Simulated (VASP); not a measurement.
# CrO2 (R3m) in VASP: single point with r2SCAN

Aim: the single point of CrO2 with r2SCAN.

All numbers are computed with VASP 6.6.1; they aren't measurements. Logs are shortened: lines on timing, memory, paths and dates and some standing lists are left out, and cuts for length are marked.

## (1) The cell of the first run

It takes space group R3m (No. 160, trigonal). The conventional cell has a = 2.600 Å, b = 2.600 Å, c = 15.298 Å, α = 90.00°, β = 90.00°, γ = 120.00°. Within 2.5 Å of Cr (site symmetry 3m) lie 6 O at 1.89 Å. Within 2.5 Å of O (site symmetry 3m) lie 3 Cr at 1.89 Å and 1 O at 2.29 Å. O (site symmetry 3m) has 3 Cr at 1.89 Å and 1 O at 2.29 Å within 2.5 Å.

## (2) Single point, r2SCAN

The input, POSCAR:

```
CrO2
1.0
    1.3001304891      0.7506306879      5.0992544014
   -1.3001304891      0.7506306879      5.0992544014
    0.0000000000     -1.5012613757      5.0992544014
Cr O
1 2
Direct
    0.0006760821      0.0006760821      0.0006760821
    0.4088570354      0.4088570354      0.4088570354
    0.2591668825      0.2591668825      0.2591668825
```

The input, INCAR.step1:

```
  ALGO = Normal
  EDIFF = 1E-4
  ENCUT = 520
  GGA = PE
  ISMEAR = 0
  LASPH = T
  LCHARG = F
  LREAL = F
  LWAVE = T
  NBANDS = 19
  NELM = 80
  PREC = Accurate
  SIGMA = 0.01
```

The input, INCAR.step2:

```
  ALGO = Normal
  EDIFF = 1E-6
  ENCUT = 520
  ISIF = 2
  ISMEAR = 0
  ISTART = 1
  LASPH = T
  LCHARG = F
  LMIXTAU = T
  LREAL = F
  LWAVE = F
  METAGGA = R2SCAN
  NBANDS = 19
  NELM = 80
  PREC = Accurate
  SIGMA = 0.01
```

The input, KPOINTS:

```
k-points
0
Gamma
  18 18 18
```

Potentials or basis: VASP PAW PBE potentials, release 64 (Cr_pv, O).

Launch:

```console
> cat potpaw_PBE.64/Cr_pv/POTCAR potpaw_PBE.64/O/POTCAR > POTCAR
> cp INCAR.step1 INCAR
> mpirun -np 1 vasp_std > vasp.out
> cp INCAR.step2 INCAR
> mpirun -np 1 vasp_std > vasp.out
```

OUTCAR:

```text
EDIFF = 1E-6
   ENCUT = 520
   ISIF = 2
   ISMEAR = 0
   ISTART = 1
   LASPH = T
   LREAL = F
   METAGGA = R2SCAN
   NELM = 80
   PREC = Accurate

 ion  position               nearest neighbor table
   1  0.001  0.001  0.001-   3 1.89   3 1.89   3 1.89   2 1.89   2 1.89   2 1.89
   2  0.409  0.409  0.409-   1 1.89   1 1.89   1 1.89
   3  0.259  0.259  0.259-   1 1.89   1 1.89   1 1.89

  LATTYP: Found a trigonal (rhomboedric) cell.
 ALAT       =     5.3156543500
 COS(alpha) =     0.8803561402

  Lattice vectors:

 A1 = (   1.3001304891,   0.7506306879,   5.0992544014)
 A2 = (  -1.3001304891,   0.7506306879,   5.0992544014)
 A3 = (   0.0000000000,  -1.5012613757,   5.0992544014)

Analysis of symmetry for initial positions (statically):
=====================================================================
 Subroutine PRICEL returns:
 Original cell was already a primitive cell.

 Routine SETGRP: Setting up the symmetry group for a
 trigonal (rhombohedral) supercell.

 Subroutine GETGRP returns: Found  6 space group operations
 (whereof  6 operations were pure point group operations)
 out of a pool of 12 trial point group operations.

The static configuration has the point symmetry C_3v.

Analysis of symmetry for dynamics (positions and initial velocities):
=====================================================================
 Subroutine PRICEL returns:
 Original cell was already a primitive cell.

 Routine SETGRP: Setting up the symmetry group for a
 trigonal (rhombohedral) supercell.

 Subroutine GETGRP returns: Found  6 space group operations
 (whereof  6 operations were pure point group operations)
 out of a pool of 12 trial point group operations.

The dynamic configuration has the point symmetry C_3v.

 Subroutine INISYM returns: Found  6 space group operations
 (whereof  6 operations are pure point group operations),
 and found     1 'primitive' translations

----------------------------------------------------------------------------------------

                                     Primitive cell

  volume of cell :      29.8587

  direct lattice vectors                    reciprocal lattice vectors
     1.300130489  0.750630688  5.099254401     0.384576782  0.222035509  0.065369034
    -1.300130489  0.750630688  5.099254401    -0.384576782  0.222035509  0.065369034
     0.000000000 -1.501261376  5.099254401     0.000000000 -0.444071018  0.065369034

  length of vectors
     5.315654350  5.315654350  5.315654350     0.448856524  0.448856524  0.448856524

  position of ions in fractional coordinates (direct lattice)
     0.000676082  0.000676082  0.000676082
     0.408857035  0.408857035  0.408857035
     0.259166882  0.259166882  0.259166882

  ion indices of the primitive-cell ions
   primitive index   ion index
                 1           1
                 2           2
                 3           3

----------------------------------------------------------------------------------------

 KPOINTS: k-points

Automatic generation of k-mesh.
 Grid dimensions read from file:
 generate k-points for:   18   18   18

 Generating k-lattice:

  Cartesian coordinates                     Fractional coordinates (reciprocal lattice)
     0.021365377  0.012335306  0.003631613     0.055555556  0.000000000  0.000000000
    -0.021365377  0.012335306  0.003631613     0.000000000  0.055555556  0.000000000
     0.000000000 -0.024670612  0.003631613     0.000000000  0.000000000  0.055555556

  Length of vectors
     0.024936474  0.024936474  0.024936474

  Shift w.r.t. Gamma in fractional coordinates (k-lattice)
     0.000000000  0.000000000  0.000000000

 Subroutine IBZKPT returns following result:
 ===========================================

 Found    580 irreducible k-points:

 Following reciprocal coordinates:
            Coordinates               Weight
  0.000000  0.000000  0.000000      1.000000
  0.055556  0.000000 -0.000000      6.000000
  0.111111  0.000000 -0.000000      6.000000
  0.166667 -0.000000  0.000000      6.000000
  0.222222 -0.000000 -0.000000      6.000000
  0.277778  0.000000 -0.000000      6.000000
[... 16 lines left out ...]
 -0.277778  0.055556  0.000000     12.000000
 -0.222222  0.055556  0.000000     12.000000
 [... further k-points ...]
   k-points           NKPTS =    580   k-points in BZ     NKDIM =    580   number of bands    NBANDS=     19
   number of dos      NEDOS =    301   number of ions     NIONS =      3
   total plane-waves  NPLWV =  64000
   dimension x,y,z NGX =    40 NGY =   40 NGZ =   40
   dimension x,y,z NGXF=    80 NGYF=   80 NGZF=   80
   ions per type =               1   2
   NGX,Y,Z   is equivalent  to a cutoff of  12.51, 12.51, 12.51 a.u.
   NGXF,Y,Z  is equivalent  to a cutoff of  25.02, 25.02, 25.02 a.u.
 SYSTEM =  unknown system
   PREC   = accura    normal or accurate (medium, high low for compatibility)
   ISTART =      1    job   : 0-new  1-cont  2-samecut
   ICHARG =      0    charge: 1-file 2-atom 10-const
   ISPIN  =      1    spin polarized calculation?
   LNONCOLLINEAR =      F non collinear calculations
   LSORBIT =      F    spin-orbit coupling
   LASPH  =      T    aspherical Exc in radial PAW
   ENCUT  =  520.0 eV  38.22 Ry    6.18 a.u.   9.88  9.88  9.88*2*pi/ulx,y,z
   NELM   =     80;   NELMIN=  2; NELMDL=  0     # of ELM steps
   EDIFF  = 0.1E-05   stopping-criterion for ELM
   LREAL  =      F    real-space projection
   EDIFFG = 0.1E-04   stopping-criterion for IOM
   NSW    =      0    number of steps for IOM
   IBRION =     -1    ionic relax: 0-MD 1-quasi-New 2-CG
   NFREE  =      0    steps in history (QN), initial steepest desc. (CG)
   ISIF   =      2    stress and relaxation
   ISYM   =      2    0-nonsym 1-usesym 2-fastsym
   POTIM  = 0.5000    time-step for ionic-motion
   TEBEG  =    0.0;   TEEND  =   0.0 temperature during run
   PSTRESS=    0.0 pullay stress
   NELECT =      24.0000    total number of electrons
   NUPDOWN=      -1.0000    fix difference up-down
   EMIN   =  10.00;   EMAX   =-10.00  energy-range for DOS
   EFERMI =   0.00;   METHOD = LEGACY
   ISMEAR =     0;   SIGMA  =   0.01  broadening in eV -4-tet -1-fermi 0-gaus
   EFERMI_NEDOS =   21; number of points for ismear=-14 and -15
   IALGO  =     38    algorithm
   IMIX   =      4    mixing-type and parameters
     AMIX     =   0.40;   BMIX     =  1.00
     AMIX_MAG =   1.60;   BMIX_MAG =  1.00
  volume/ion in A,a.u.               =       9.95        67.17
  Fermi-wavevector in a.u.,A,eV,Ry     =   1.522141  2.876429 31.523513  2.316913
  Thomas-Fermi vector in A             =   2.630761
   LORBIT       =      0    0 simple, 1 ext, 2 COOP (PROOUT), +10 PAW based schemes
   METAGGA = R2SCAN    functional components
   LHFCALC =     F    Hartree Fock is set to
   AEXX    =    0.0000 exact exchange contribution
   IVDW    =     0    specifies the selected vdW correction
   LEPSILON=     F    determine dielectric tensor
   LRPA    =     F    only Hartree local field effects (RPA)
 non-spin polarized calculation
 Gauss-broadening in eV      SIGMA  =   0.01
  energy-cutoff  :      520.00
  volume of cell :       29.86
 maximum number of plane-waves:       817
   NGX = 19   NGY = 19   NGZ = 19

 number of electron      24.0000000 magnetization

 Free energy of the ion-electron system (eV)
  ---------------------------------------------------
  ext. energy  EPLUGINS =         0.00000000
  ---------------------------------------------------
  free energy    TOTEN  =       -32.30619613 eV

  energy without entropy =      -32.30619613  energy(sigma->0) =      -32.30619613

 E-fermi :   5.0289     XC(G=0): -12.1381

 val. band max:        4.8970147740   @ k =   0.5000   0.5000   0.5000
 cond. band min:       5.0799124048   @ k =  -0.3333   0.3333   0.0000
 fundamental gap:      0.1828976308
 Fermi energy:         5.0289339682

 k-point     1 :       0.0000    0.0000    0.0000
  band No.  band energies     occupation
      1     -41.3473      2.00000
      2     -41.1029      2.00000
      3     -41.1029      2.00000
      4     -17.2081      2.00000
      5     -15.2147      2.00000
      6      -3.0355      2.00000
[... 11 lines left out ...]
     18      11.9105      0.00000
     19      17.0189      0.00000

 k-point     2 :       0.0556    0.0000   -0.0000
  band No.  band energies     occupation
      1     -41.3428      2.00000
      2     -41.1237      2.00000
      3     -41.1072      2.00000
      4     -17.1600      2.00000
      5     -15.2067      2.00000
      6      -2.9766      2.00000
[... 11 lines left out ...]
     18      12.0970      0.00000
     19      17.0638      0.00000

 k-point     3 :       0.1111    0.0000   -0.0000
  band No.  band energies     occupation
      1     -41.3299      2.00000
      2     -41.1833      2.00000
      3     -41.1198      2.00000
      4     -17.0209      2.00000
      5     -15.1834      2.00000
      6      -2.8155      2.00000
[... 11 lines left out ...]
     18      12.6085      0.00000
     19      17.1935      0.00000

 k-point     4 :       0.1667   -0.0000    0.0000
  band No.  band energies     occupation
      1     -41.3102      2.00000
      2     -41.2739      2.00000
      3     -41.1390      2.00000
      4     -16.8055      2.00000
      5     -15.1469      2.00000
      6      -2.6079      2.00000
[... 407 lines left out ...]
     18      15.9829      0.00000
     19      18.1519      0.00000

 k-point    23 :      -0.2778    0.0556    0.0000
  band No.  band energies     occupation
      1     -41.5553      2.00000
      2     -41.2454      2.00000
      3     -41.2090      2.00000
      4     -16.0846      2.00000
      5     -15.0153      2.00000
      6      -2.5979      2.00000
[... 11 lines left out ...]
     18      15.4080      0.00000
     19      17.9056      0.00000

 k-point    24 :      -0.2222    0.0556    0.0000
  band No.  band energies     occupation
      1     -41.4462      2.00000
      2     -41.2706      2.00000
      3     -41.1828      2.00000
      4     -16.3701      2.00000
      5     -15.0667      2.00000
      6      -2.4776      2.00000
[... 11 lines left out ...]
     18      14.6470      0.00000
     19      17.7267      0.00000

 [... further k-points ...]

------------------------ aborting loop because EDIFF is reached ----------------------------------------

  FORCE on cell =-STRESS in cart. coord.  units (eV):
  Direction    XX          YY          ZZ          XY          YZ          ZX
  --------------------------------------------------------------------------------------
  -------------------------------------------------------------------------------------
  Total        0.4413844      0.4413844      0.3290825     -0.0000000      0.0000000      0.0000000
  in kB       23.6840731     23.6840731     17.6581067     -0.0000000      0.0000000      0.0000000
  external PRESSURE =      21.6754176 kB  Pullay stress =       0.0000000 kB

 VOLUME and BASIS-vectors are now :
 -----------------------------------------------------------------------------
  energy-cutoff  :      520.00
  volume of cell :       29.86
      direct lattice vectors                 reciprocal lattice vectors
     1.300130489  0.750630688  5.099254401     0.384576782  0.222035509  0.065369034
    -1.300130489  0.750630688  5.099254401    -0.384576782  0.222035509  0.065369034
     0.000000000 -1.501261376  5.099254401     0.000000000 -0.444071018  0.065369034

 POSITION                                       TOTAL-FORCE (eV/Angst)
 -----------------------------------------------------------------------------------
      0.00000      0.00000      0.01034         0.000000      0.000000      0.002218
      0.00000      0.00000      6.25460         0.000000      0.000000      0.167307
      0.00000      0.00000      3.96467         0.000000     -0.000000     -0.169525
 -----------------------------------------------------------------------------------
    total drift:                               -0.000000     -0.000000      0.001788

  FREE ENERGIE OF THE ION-ELECTRON SYSTEM (eV)
  ---------------------------------------------------
  free  energy   TOTEN  =       -32.3061961259 eV

  energy  without entropy=      -32.3061961259  energy(sigma->0) =      -32.30619613
```

It took 43 min on 1 thread of Intel Xeon Platinum 8559C (Emerald Rapids), shared host; peak memory 0.5 GiB.

Results:

| Property | Result |
| --- | --- |
| Free energy | -32.3062 eV |
| Pressure | 2.2 GPa |
| Largest force | 0.170 eV/Å |
| Band gap on the k mesh | 0.18 eV (least direct gap 1.62 eV) |

Forces in eV/Å, atoms in the order of the input:
```
Cr   0.000  0.000  0.002
O    0.000  0.000  0.167
O    0.000  0.000 -0.170
```

Stress tensor (GPa, compression positive):
```
2.37 0.00 0.00
0.00 2.37 0.00
0.00 0.00 1.77
```

Caveat: the PAW data sets were made with another functional, which shifts forces and pressure a little; the run has no spin polarisation.
